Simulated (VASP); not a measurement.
Here is a VASP 6.6.1 calculation.

INCAR

```
SYSTEM = HfB
ALGO = Normal
EDIFF = 1E-6
ENCUT = 500
GGA = PE
GGA_COMPAT = .False.
ISIF = 2
ISMEAR = 0
LASPH = .True.
LCHARG = .False.
LREAL = .False.
LWAVE = .False.
NBANDS = 21
NELM = 120
PREC = Accurate
SIGMA = 0.1
```

File KPOINTS:

```
k-points
0
Gamma
  6 6 4
  0 0 0
```

Contents of POSCAR:

```
HfB
1.0
    3.3709729134      0.0000000000      0.0000000000
   -1.6854864567      2.9193481785      0.0000000000
    0.0000000000      0.0000000000      4.8156759945
Hf B
2 2
Direct
    0.0000000000      0.0000000000      0.0000000000
    0.0000000000      0.0000000000      0.5000000000
    0.3333333333      0.6666666667      0.2500000000
    0.6666666667      0.3333333333      0.7500000000
```

Potentials or basis: VASP PAW PBE potentials, release 64 (Hf_pv, B).

The run is started by

```console
$ cat potpaw_PBE.64/Hf_pv/POTCAR potpaw_PBE.64/B/POTCAR > POTCAR
$ mpirun -np 1 vasp_std > vasp.out
```

Question: Estimate the band gap on the k mesh.

Answer: Zero (band 13 reaches 7.16 eV, above the bottom of band 14 at 5.31 eV).

Question: What does it give for the pressure?

Answer: 56.2 GPa.

Stress tensor (GPa, compression positive):
```
 29.78   0.00   0.00
  0.00  29.78   0.00
  0.00   0.00 109.14
```

Caveat: spin-orbit coupling is left out, which moves the levels of the heavy elements.

Timing: the PBE single point behind this (4 atoms in its input) took 9.9 s (wall time) on one MPI rank of Intel Xeon 6975P-C (Granite Rapids). The host was shared with other jobs.
